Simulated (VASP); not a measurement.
HgTe: relaxation of the atoms with r2SCAN

The system is HgTe.

```xyz
2
Lattice="0.0000 3.3078 3.3078 3.3078 0.0000 3.3078 3.3078 3.3078 0.0000" Properties=species:S:1:pos:R:3 pbc="T T T"
Hg    0.0000    0.0000    0.0000
Te    1.6539    1.6539    1.6539
```

| Quantity | Value |
| --- | --- |
| Program | VASP 6.6.1 |
| Task | relaxation of the atoms |
| Functional | r2SCAN |
| Potentials or basis | VASP PAW PBE potentials, release 64 (Hg, Te) |
| Cutoff | 520 eV |
| k mesh | 9 × 9 × 9 |
| Occupations | fermi-dirac, width 0.1 eV |
| Spin | no spin polarisation |
| Dipole correction | no |
| Further INCAR settings | ALGO = Normal; EDIFF = 1e-07; IBRION = 2; EDIFFG = -0.01; NSW = 50 |

The pressure after relaxing is -0.7 GPa. The band gap on the k mesh is zero (filled and empty bands touch).

Final structure:
```
Hg Te
1.0
     0.00000    3.30781    3.30781
     3.30781    0.00000    3.30781
     3.30781    3.30781    0.00000
Hg Te
1 1
Direct
  0.00000 0.00000 0.00000
  0.25000 0.25000 0.25000
```

Levels at points of the mesh, in eV from the Fermi level:
```csv
k point,band 5,band 6,band 7,band 8,band 9,band 10,band 11,band 12,band 13
"(0.00, 0.00, 0.00)",-6.99,-6.99,-0.82,-0.23,-0.23,-0.23,4.47,4.47,4.47
```

Run time: 2.7 min on 1 thread of Oxide Virtual Turin-like Processor, with other jobs on the host, peak memory 0.2 GiB.

Caveat: the relaxation stopped at its first step, so nothing moved; semilocal functionals underestimate gaps, and a narrow one can read as zero; the PAW data sets were made with another functional, which shifts forces and pressure a little; spin-orbit coupling is left out, which moves the levels of the heavy elements.
